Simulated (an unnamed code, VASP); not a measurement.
# FeS2 in VASP and in the unnamed code

The input INCAR:

```
PREC = Accurate ; ENCUT = 600
EDIFF = 1E-6 ; ISMEAR = 0
SIGMA = 0.02 ; LREAL = False
LASPH = True ; NELM = 120
ALGO = Normal ; ISIF = 2
LWAVE = False ; LCHARG = False
GGA = PS ; NBANDS = 29
GGA_COMPAT = False
```

File KPOINTS:

```
Automatic mesh
0
Gamma
  6 6 8
```

Contents of POSCAR:

```
FeS2
1.0
    4.3674117449      0.0000000000      0.0000000000
    0.0000000000      5.3331402397      0.0000000000
    0.0000000000      0.0000000000      3.3778644559
Fe S
2 4
Direct
    0.5000000000      0.5000000000      0.5000000000
    0.0000000000      0.0000000000      0.0000000000
    0.2919052605      0.8745041085      0.5000000000
    0.7080947395      0.1254958915      0.5000000000
    0.2080947395      0.3745041085      0.0000000000
    0.7919052605      0.6254958915      0.0000000000
```

Input for the unnamed code:

```yaml
crystal:
  lattice:
    - [4.3674117449, 0.0, 0.0]
    - [0.0, 5.3331402397, 0.0]
    - [0.0, 0.0, 3.3778644559]
  atoms:
    - { symbol: Fe, position: [0.5, 0.5, 0.5] }
    - { symbol: Fe, position: [0.0, 0.0, 0.0] }
    - { symbol: S, position: [0.2919052605, 0.8745041085, 0.5] }
    - { symbol: S, position: [0.7080947395, 0.1254958915, 0.5] }
    - { symbol: S, position: [0.2080947395, 0.3745041085, 0.0] }
    - { symbol: S, position: [0.7919052605, 0.6254958915, 0.0] }
basis:
  ecutwfc: 420
kpoints:
  mp_grid: { grid: [6, 6, 8] }
  band_path: { path: [VBM, CBM], npoints: 2 }
hamiltonian:
  xc: pbesol
scf:
  occupations: { method: gaussian, width: 0.02 }
output:
  forces: true
  stress: true
  eigenvalues: true
checkpoint:
  read: start.run
  write: ck
  compress: false
  write_wavefunctions: false
  write_every: 100000
```

Alike in both runs: task single point; functional PBEsol; k mesh 6 × 6 × 8; occupations gaussian, width 0.02 eV; no spin polarisation.

|  | VASP | unnamed code |
| --- | --- | --- |
| version | VASP 6.6.1 | unnamed code |
| potentials or method | VASP PAW PBE potentials, release 64 (Fe, S) | scalar-relativistic, plane waves, PAW |
| plane-wave cutoff (eV) | 600 | 420 |
| valence electrons in the cell | 40 | 56 |

The unnamed code gave:

| Item | Value |
| --- | --- |
| gap on the k mesh at the Fermi level (eV) | 0.95 |
| least direct gap on the mesh (eV) | 1.27 |
| pressure (GPa) | -1.7 |
| traceless stress, the component that is largest in VASP (GPa) | -1.65 |
| rms of the force components (eV/Å) | 0.001 |

What did VASP give for the same quantities?

gap on the k mesh at the Fermi level (eV): 0.93; least direct gap on the mesh (eV): 1.26; pressure (GPa): -1.1; traceless stress, the component that is largest in VASP (GPa): -1.59; rms of the force components (eV/Å): 0.024.

VASP's potentials were made for PBE, not for PBEsol. Atom by atom the forces differ by 0.025 eV/Å (rms over components). The functional is the same, so the differences come from potentials, cutoffs and numerics. VASP's potentials hold 40 valence electrons a cell and the unnamed code's 56, so a difference there can come from the potentials and not from the codes.

How long it took:

|  | VASP | unnamed code |
| --- | --- | --- |
| wall time | not given | 43 s |
| run on | 1 core | 1 thread |
| processor | virtual AMD Turin | Arm Neoverse V1 |
| launch command | `mpirun -np 1 vasp_std > vasp.out` | `dft run input.yaml --threads 1 --pin off --max-ram 2560MiB --backend cpu --events-out ev --progress --plain --runs-dir out` |

Each run was timed once on a host shared with other jobs, which can slow it. A time includes anything else that the run computed. The unnamed code was a development build.
